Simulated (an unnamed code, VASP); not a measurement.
Two plane-wave programs on B6As

Contents of INCAR:

```
PREC = Accurate
ENCUT = 600
EDIFF = 1E-6
ISMEAR = 0
SIGMA = 0.1
LREAL = False
LASPH = True
NELM = 100
ALGO = Normal
ISIF = 3
LWAVE = False
LCHARG = False
GGA = PE
IBRION = 2
NSW = 100
EDIFFG = -0.01
```

The input KPOINTS:

```
regular mesh
0
Gamma
  9 9 10
```

The input POSCAR:

```
B6As
1.0
    5.4558620302      0.0000000000      0.0000000000
   -2.7279310151      4.7249151177      0.0000000000
    0.0000000000      0.0000000000      3.6882195726
B As
6 1
Direct
    0.3516338067      0.0000000000      0.0000000000
    0.0000000000      0.3516338067      0.0000000000
    0.6483661933      0.6483661933      0.0000000000
    0.6483661933      0.0000000000      0.0000000000
    0.0000000000      0.6483661933      0.0000000000
    0.3516338067      0.3516338067      0.0000000000
    0.0000000000      0.0000000000      0.0000000000
```

Input for the unnamed code:

```yaml
crystal:
  lattice:
    - [5.4558620302, 0.0, 0.0]
    - [-2.7279310151, 4.7249151177, 0.0]
    - [0.0, 0.0, 3.6882195726]
  atoms:
    - { symbol: B, position: [0.3516338067, 0.0, 0.0] }
    - { symbol: B, position: [0.0, 0.3516338067, 0.0] }
    - { symbol: B, position: [0.6483661933, 0.6483661933, 0.0] }
    - { symbol: B, position: [0.6483661933, 0.0, 0.0] }
    - { symbol: B, position: [0.0, 0.6483661933, 0.0] }
    - { symbol: B, position: [0.3516338067, 0.3516338067, 0.0] }
    - { symbol: As, position: [0.0, 0.0, 0.0] }
basis:
  ecutwfc: 420
kpoints:
  mp_grid: { grid: [9, 9, 10] }
hamiltonian:
  xc: pbe
scf:
  occupations: { method: gaussian, width: 0.1 }
output:
  forces: true
  stress: true
  eigenvalues: true
relax:
  adjacent_minimum: "off"
  f_tol: 0.01
  max_steps: 80
  cell: { stress_tol: 0.05 }
```

Alike in both runs: task relaxation of cell and atoms; functional PBE; k mesh 9 × 9 × 10; occupations gaussian, width 0.1 eV; no spin polarisation.

|  | VASP | unnamed code |
| --- | --- | --- |
| version | VASP 6.6.1 | unnamed code |
| potentials or method | VASP PAW PBE potentials, release 64 (B, As), cutoff 600 eV | scalar-relativistic, plane waves, PAW |
| valence electrons in the cell | 23 | 33 |

```csv
,VASP,unnamed code,unnamed code less VASP
"gap on the k mesh at the Fermi level, each at its own relaxed structure (eV)",none,none,-
relaxed volume (Å³/atom),13.64,13.70,+0.060
relaxed cell length with the largest relative difference (Å),3.690,3.718,+0.0278
```

A gap of «none» marks a metal or a gap that the smearing closes. VASP's potentials hold 23 valence electrons a cell and the unnamed code's 33, so a difference there can come from the potentials and not from the codes.

Time and hardware:

|  | unnamed code | VASP |
| --- | --- | --- |
| wall time | 40 s | not given |
| run on | 1 thread | 1 core |
| processor | Arm Neoverse V1 | Intel Xeon 6975P-C (Granite Rapids) |
| launch command | `dft run input.yaml --threads 1 --pin off --max-ram 2048MiB --backend cpu --events-out ev --progress --plain --runs-dir out` | `mpirun -np 1 vasp_std > vasp.out` |

Each time is that of a single run on a host shared with other jobs, which can slow it. The unnamed code's time covers its whole relaxation, of 4 steps. The unnamed code was a development build.
